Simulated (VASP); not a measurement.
# Zn15Se17 (a cell with a defect) in VASP: notebook, part 2 of 2

VASP 6.6.1.

**3. Single point, PBE, collinear spin**

INCAR

```
PREC = Accurate
ENCUT = 520
EDIFF = 1E-7
ISMEAR = 0
SIGMA = 0.01
LREAL = Auto
LASPH = T
NELM = 150
ALGO = Normal
ISIF = 2
LWAVE = F
LCHARG = T
ISPIN = 2
MAGMOM = 0.2 0.2 0 0 0 0 0 0 0 0 0.2 0 0.2 0 0 0 0.2 0 0 0 0 0 0 0 0 0 0 0 0 0 0 0
LORBIT = 11
GGA = PE
LELF = T
LVHAR = T
NBANDS = 167
NELECT = 281.0
LUSENCCL = F
```

KPOINTS

```
Automatic mesh
0
Gamma
  2 2 2
  0.5 0.5 0.5
```

POSCAR

```
Zn15Se17
1.0
    5.7317611761      5.7317611761     -5.7317611761
   -5.7317611761      5.7317611761      5.7317611761
    5.7317611761     -5.7317611761      5.7317611761
Se Zn
17 15
Direct
    0.4995189694      0.4504913943      0.0006559290
    0.4995220115      0.7573869268      1.0001039392
    0.2506044580      0.7539959829      0.2496192997
   -0.0026439007      0.7471581753      0.4979726672
    0.4995762814      1.0031314680      0.7512097739
    0.7488432218      0.7538788047      0.7510437561
    0.2503972461      1.0029649822      1.0003054192
   -0.0019690613      0.0030544972      0.2494249183
    0.4995839137      0.2495464248      0.5027021867
    0.7485488301      0.0029872690      0.4986052752
    0.2267191190      0.2306738824      0.7275011180
    0.0017882042      0.2493745807      0.0001916896
    0.4995876686      0.5033816350      0.2728521073
    0.7487311014      0.2521275470      0.2494467929
    0.2502813364      0.5046253112      0.5017943086
    0.0011063190      0.5045920668      0.7509543048
    0.7725849892      0.5035065800      0.0005021518
    0.2390874678      0.5037912373      0.2499657045
   -0.0017252958      0.4977939282      0.4989994180
    0.4995907003      0.7547150593      0.7521368025
    0.7494553974      0.5039094970      0.7402947846
    0.2515211912      0.7545603108      0.0002072171
    0.0096922926      0.7640595825      0.2604469426
    0.4995644667     -0.0008615554      0.5016246144
    0.7600972393      0.7643325692      0.5104643959
    0.2463647329     -0.0079541087      0.7471612106
    0.0008222839     -0.0009263843      0.0002692221
    0.4995687641      0.2449739254      0.2535326950
    0.7475815993      0.0025849637      0.2482299555
    0.2497192666      0.2540450350      0.4902928431
   -0.0104785341      0.2539727382      0.7503598042
    0.7527995994      0.2452531829      0.0003543813
```

Potentials or basis: VASP PAW PBE potentials, release 64 (Se, Zn).

On the command line:

```
> cat potpaw_PBE.64/Se/POTCAR potpaw_PBE.64/Zn/POTCAR > POTCAR
> mpirun -np 1 vasp_std > vasp.out
```

OUTCAR:

```text
PREC = Accurate
   ENCUT = 520
   EDIFF = 1E-7
   ISMEAR = 0
   LREAL = Auto
   LASPH = T
   NELM = 150
   ISIF = 2
   ISPIN = 2
   LORBIT = 11
   GGA = PE
   NELECT = 281.0

 ion  position               nearest neighbor table
   1  0.500  0.450  0.001-  13 2.58  11 2.58  17 2.58
   2  0.500  0.757  0.000-  22 2.45  20 2.45  29 2.45
   3  0.251  0.754  0.250-  18 2.45  23 2.46  24 2.47  22 2.48
   4  0.997  0.747  0.498-  25 2.46  23 2.46  26 2.46  19 2.48
   5  0.500  0.003  0.751-  24 2.46  32 2.47  26 2.47  20 2.47
   6  0.749  0.754  0.751-  21 2.45  25 2.46  27 2.47  20 2.48
   7  0.250  0.003  0.000-  27 2.46  28 2.47  26 2.47  22 2.47
   8  0.998  0.003  0.249-  23 2.45  30 2.46  27 2.47  29 2.48
[... 22 lines left out ...]
  31  0.990  0.254  0.750-  16 2.45  12 2.46  10 2.46  11 2.52
  32  0.753  0.245  0.000-  12 2.46  14 2.47   5 2.47  17 2.50

  LATTYP: Found a body centered cubic cell.
 ALAT       =    11.4635223522

  Lattice vectors:

 A1 = (   5.7317611761,   5.7317611761,  -5.7317611761)
 A2 = (  -5.7317611761,   5.7317611761,   5.7317611761)
 A3 = (   5.7317611761,  -5.7317611761,   5.7317611761)

Analysis of symmetry for initial positions (statically):
=====================================================================
 Subroutine PRICEL returns:
 Original cell was already a primitive cell.

 Routine SETGRP: Setting up the symmetry group for a
 body centered cubic supercell.

 Subroutine GETGRP returns: Found  1 space group operations
 (whereof  1 operations were pure point group operations)
 out of a pool of 48 trial point group operations.

The static configuration has the point symmetry C_1 .

Analysis of symmetry for dynamics (positions and initial velocities):
=====================================================================
 Subroutine PRICEL returns:
 Original cell was already a primitive cell.

 Routine SETGRP: Setting up the symmetry group for a
 body centered cubic supercell.

 Subroutine GETGRP returns: Found  1 space group operations
 (whereof  1 operations were pure point group operations)
 out of a pool of 48 trial point group operations.

The dynamic configuration has the point symmetry C_1 .

Analysis of structural, dynamic, and magnetic symmetry:
=====================================================================
 Subroutine PRICEL returns:
 Original cell was already a primitive cell.

 Routine SETGRP: Setting up the symmetry group for a
 body centered cubic supercell.

 Subroutine GETGRP returns: Found  1 space group operations
 (whereof  1 operations were pure point group operations)
 out of a pool of 48 trial point group operations.

The overall configuration has the point symmetry C_1 .

 Subroutine INISYM returns: Found  1 space group operations
 (whereof  1 operations are pure point group operations),
 and found     1 'primitive' translations

----------------------------------------------------------------------------------------

                                     Primitive cell

  volume of cell :     753.2242

  direct lattice vectors                    reciprocal lattice vectors
     5.731761176  5.731761176 -5.731761176     0.087233223  0.087233223  0.000000000
[... 135 lines left out ...]
   PSTRESS=    0.0 pullay stress
   NELECT =     281.0000    total number of electrons
   NUPDOWN=      -1.0000    fix difference up-down
   EMIN   =  10.00;   EMAX   =-10.00  energy-range for DOS
   EFERMI =   0.00;   METHOD = LEGACY
   ISMEAR =     0;   SIGMA  =   0.01  broadening in eV -4-tet -1-fermi 0-gaus
   EFERMI_NEDOS =   21; number of points for ismear=-14 and -15
   IALGO  =     38    algorithm
   IMIX   =      4    mixing-type and parameters
     AMIX     =   0.40;   BMIX     =  1.00
     AMIX_MAG =   1.60;   BMIX_MAG =  1.00
  volume/ion in A,a.u.               =      23.54       158.84
  Fermi-wavevector in a.u.,A,eV,Ry     =   1.178516  2.227073 18.897134  1.388900
  Thomas-Fermi vector in A             =   2.314844
   LORBIT       =     11    0 simple, 1 ext, 2 COOP (PROOUT), +10 PAW based schemes
   GGA     = PE    functional components
   LHFCALC =     F    Hartree Fock is set to
   AEXX    =    0.0000 exact exchange contribution
   IVDW    =     0    specifies the selected vdW correction
   LEPSILON=     F    determine dielectric tensor
   LRPA    =     F    only Hartree local field effects (RPA)
 spin polarized calculation
 Gauss-broadening in eV      SIGMA  =   0.01
  energy-cutoff  :      520.00
  volume of cell :      753.22
 maximum number of plane-waves:     20329
 NGX is ok and might be reduce to    80

 number of electron     281.0000027 magnetization       1.0000000

 Free energy of the ion-electron system (eV)
  ---------------------------------------------------
  ext. energy  EPLUGINS =         0.00000000
  ---------------------------------------------------
  free energy    TOTEN  =       -97.80808874 eV

  energy without entropy =      -97.80808874  energy(sigma->0) =      -97.80808874

 E-fermi :   1.6814     XC(G=0):  -9.1582

 val. band max:        1.6234532783   @ k =   0.2500   0.2500  -0.2500
 cond. band min:       2.0064685914   @ k =   0.2500   0.2500   0.2500
 fundamental gap:      0.3830153131
 Fermi energy:         1.6813682472

 spin component 1

 k-point     1 :       0.2500    0.2500    0.2500
  band No.  band energies     occupation
      1     -12.8418      1.00000
      2     -11.3810      1.00000
      3     -11.3785      1.00000
      4     -11.2728      1.00000
      5     -11.0170      1.00000
      6     -11.0126      1.00000
[... 609 lines left out ...]
    151       5.3879      0.00000
    152       5.4564      0.00000
 Fermi energy:         1.6813682472

 spin component 2

 k-point     1 :       0.2500    0.2500    0.2500
  band No.  band energies     occupation
      1     -12.6434      1.00000
      2     -11.3688      1.00000
      3     -11.3665      1.00000
      4     -11.2454      1.00000
      5     -11.0026      1.00000
      6     -10.9982      1.00000
[... 609 lines left out ...]
    151       5.4033      0.00000
    152       5.4743      0.00000
 [bands above 152 left out]

------------------------ aborting loop because EDIFF is reached ----------------------------------------

  FORCE on cell =-STRESS in cart. coord.  units (eV):
  Direction    XX          YY          ZZ          XY          YZ          ZX
  --------------------------------------------------------------------------------------
  -------------------------------------------------------------------------------------
  Total       -1.3897273     -1.3870879     -1.4300065     -0.1509480      0.1566921     -0.1570154
  in kB       -2.9560782     -2.9504640     -3.0417558     -0.3210802      0.3332985     -0.3339863
  external PRESSURE =      -2.9827660 kB  Pullay stress =       0.0000000 kB

 VOLUME and BASIS-vectors are now :
 -----------------------------------------------------------------------------
  energy-cutoff  :      520.00
  volume of cell :      753.22
      direct lattice vectors                 reciprocal lattice vectors
     5.731761176  5.731761176 -5.731761176     0.087233223  0.087233223  0.000000000
    -5.731761176  5.731761176  5.731761176     0.000000000  0.087233223  0.087233223
     5.731761176 -5.731761176  5.731761176     0.087233223  0.000000000  0.087233223

 POSITION                                       TOTAL-FORCE (eV/Angst)
 -----------------------------------------------------------------------------------
      0.28477      5.44147     -0.27725        -0.017663      0.016115      0.014212
     -1.47742      7.20371      1.47862        -0.006558      0.006547      0.008975
     -1.45456      4.32737      4.31608        -0.014726      0.009627      0.000393
      4.28834      7.14488      1.42019        -0.003445     -0.013955     -0.014150
      7.15126     -1.42435      1.46025        -0.011897      0.009382      0.006819
      4.27594      4.30844      4.33367        -0.010627     -0.003116      0.011917
[... 24 lines left out ...]
      8.51687      2.82653      0.08489         0.009832     -0.002723     -0.010428
      2.91117      5.71857     -2.90710        -0.005952     -0.005053      0.004957
 -----------------------------------------------------------------------------------
    total drift:                               -0.045148      0.019044      0.050258

  FREE ENERGIE OF THE ION-ELECTRON SYSTEM (eV)
  ---------------------------------------------------
  free  energy   TOTEN  =       -97.8080887445 eV

  energy  without entropy=      -97.8080887445  energy(sigma->0) =      -97.80808874

 total charge

# of ion       s       p       d       tot
------------------------------------------
    1        1.574   1.999   0.049   3.623
    2        1.457   2.336   0.026   3.819
    3        1.437   2.405   0.029   3.871
    4        1.437   2.407   0.029   3.873
    5        1.437   2.404   0.029   3.870
    6        1.437   2.405   0.029   3.871
[... 24 lines left out ...]
   31        0.528   0.424   9.781  10.733
   32        0.527   0.424   9.782  10.733
--------------------------------------------------
tot         32.576  46.522 147.238 226.336

 magnetization (x)

# of ion       s       p       d       tot
------------------------------------------
    1        0.005   0.259   0.004   0.269
    2        0.015   0.216   0.001   0.231
    3        0.000   0.002   0.000   0.002
    4        0.000   0.003   0.000   0.003
    5        0.001   0.011   0.000   0.012
    6        0.000   0.002   0.000   0.002
[... 24 lines left out ...]
   31        0.000   0.001   0.001   0.002
   32        0.001   0.000   0.001   0.003
--------------------------------------------------
tot          0.030   0.587   0.030   0.648
```

It took 6 min on 1 × NVIDIA H100 80GB with 1 thread of AMD EPYC 7R13 (Zen 3), shared host; peak memory 2.2 GiB.

Results:

```yaml
Free_energy: -97.8081 eV
Largest_force: 0.029 eV/Å
Net_moment: 1.00 μB per cell
Site_moments: Se +0.27, +0.23, +0.00, +0.01, +0.02 (each value once); Zn +0.00, +0.01 (each value once) μB
Valence_electrons_inside_the_program's_atomic_spheres: Se 3.62, 3.82, 3.87, 3.81 (each value once); Zn 10.73
```

Forces in eV/Å, atoms in the order of the input:
```
Se  -0.018  0.016  0.014
Se  -0.007  0.007  0.009
Se  -0.015  0.010  0.000
Se  -0.003 -0.014 -0.014
Se  -0.012  0.009  0.007
Se  -0.011 -0.003  0.012
Se  -0.014  0.012  0.015
Se  -0.011 -0.004  0.010
Se   0.015 -0.013  0.002
Se  -0.008  0.016  0.002
Se   0.027  0.005  0.003
Se   0.018  0.004 -0.018
Se   0.002 -0.004 -0.016
Se  -0.009  0.011  0.012
Se   0.000  0.010  0.011
Se   0.000  0.012  0.011
Se  -0.011 -0.026  0.007
Zn   0.016  0.002 -0.014
Zn  -0.012  0.003  0.002
Zn   0.012 -0.011 -0.014
Zn   0.010 -0.010 -0.004
Zn   0.012 -0.012 -0.012
Zn   0.004 -0.010 -0.010
Zn  -0.003  0.003  0.015
Zn  -0.002 -0.015 -0.015
Zn   0.004  0.008  0.006
Zn  -0.002  0.012  0.001
Zn  -0.009  0.011 -0.003
Zn   0.012 -0.012 -0.012
Zn   0.011 -0.009 -0.003
Zn   0.010 -0.003 -0.010
Zn  -0.006 -0.005  0.005
```

Caveat: the cell carries a net charge on a neutralising background, which shifts energy and pressure; the cell is charged against a uniform background, so pressure and absolute levels hang on convention.
